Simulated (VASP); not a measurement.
A run of VASP 6.6.1:

Contents of INCAR:

```
ALGO = Normal
EDIFF = 1E-6
ENCUT = 520
ISIF = 2
ISMEAR = -1
LASPH = True
LCHARG = False
LREAL = False
LWAVE = False
NBANDS = 58
NELM = 100
PREC = Accurate
SIGMA = 0.05
```

KPOINTS

```
k-points
0
Gamma
  3 4 3
```

The input POSCAR:

```
GePd
1.0
    5.7446155800      0.0000000000      0.0000000000
    0.0000000000      3.4677547700      0.0000000000
    0.0000000000      0.0000000000      6.2928660900
Ge Pd
4 4
Direct
    0.1749991772      0.2514018602      0.5742955512
    0.3204102998      0.7537701404      0.0737660699
    0.6752488388      0.2534691921      0.9258774804
    0.8235867020      0.7475196985      0.4303953018
    0.0041137653      0.2451796786      0.1889723987
    0.4964861374      0.7494823517      0.6926662569
    0.5054451355      0.2475076979      0.3071376337
    0.9978826120      0.7536256666      0.8082655705
```

Potentials or basis: VASP PAW LDA potentials, release 64 (Ge_d, Pd).

Launch:

```bash
$ cat potpaw_LDA.64/Ge_d/POTCAR potpaw_LDA.64/Pd/POTCAR > POTCAR
$ mpirun -np 1 vasp_std > vasp.out
```

Hardware: 1 thread of Intel(R) Xeon(R) 6975P-C (Granite Rapids), with other jobs on the host.

How long does it take, and how much memory?

Wall time 99 s on 1 thread of Intel(R) Xeon(R) 6975P-C (Granite Rapids), with other jobs on the host, peak memory 0.26 GiB. Counts: scf iterations 15, k points 19.
